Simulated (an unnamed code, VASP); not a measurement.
# One calculation of Mo, two programs

```xyz
1
Lattice="-1.5809 1.5809 1.5809 1.5809 -1.5809 1.5809 1.5809 1.5809 -1.5809" Properties=species:S:1:pos:R:3 pbc="T T T"
Mo    0.0000    0.0000    0.0000
```

Alike in both runs: functional PBE; k mesh 15 × 15 × 15; no spin polarisation.

The unnamed code relaxed the structure, and its values are those at the end. VASP's run is a single point on that final structure, the one shown.

```csv
,VASP,unnamed code
version,VASP 6.6.1,unnamed code
potentials or method,"VASP PAW PBE potentials, release 64 (Mo_sv), cutoff 500 eV","plane waves, PAW"
occupations,"methfessel-paxton of order 1, width 0.1 eV",methfessel-paxton of order 1
valence electrons in the cell,14,14
```

The unnamed code gave:

```
pressure (GPa) : 0.0
```

Estimate VASP's values.

pressure (GPa): 0.5.
